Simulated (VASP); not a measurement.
A run of VASP 6.6.1 is set up as follows.

File INCAR:

```
ALGO = Normal
EDIFF = 1E-7
ENCUT = 520
GGA = PS
ISIF = 2
ISMEAR = -1
LASPH = T
LCHARG = F
LREAL = F
LWAVE = F
NBANDS = 20
NELM = 80
PREC = Accurate
SIGMA = 0.05
```

Contents of KPOINTS:

```
k-points
0
Gamma
  14 14 8
```

File POSCAR:

```
Tl
1.0
    3.4559978087      0.0000000000      0.0000000000
   -1.7279989043      2.9929818977      0.0000000000
    0.0000000000      0.0000000000      5.5250000000
Tl
2
Direct
    0.3333333333      0.6666666667      0.2500000000
    0.6666666667      0.3333333333      0.7500000000
```

Potentials or basis: VASP PAW PBE potentials, release 64 (Tl_d).

Run with:

```bash
$ cat potpaw_PBE.64/Tl_d/POTCAR > POTCAR
$ mpirun -np 1 vasp_std > vasp.out
```

(1) Estimate the pressure.

(2) Predict the band gap on the k mesh.

Answers

(1) -0.1 GPa.

(2) zero (bands 13 and 14 overlap by 5.79 eV).

Caveat: the PAW data sets were made with another functional, which shifts forces and pressure a little; spin-orbit coupling is left out, which moves the levels of the heavy elements.

The PBEsol single point behind this (2 atoms in its input) needed 48 s of wall time on one MPI rank of AMD EPYC 9R45 (Zen 5). The host was shared with other jobs, which can slow a run.
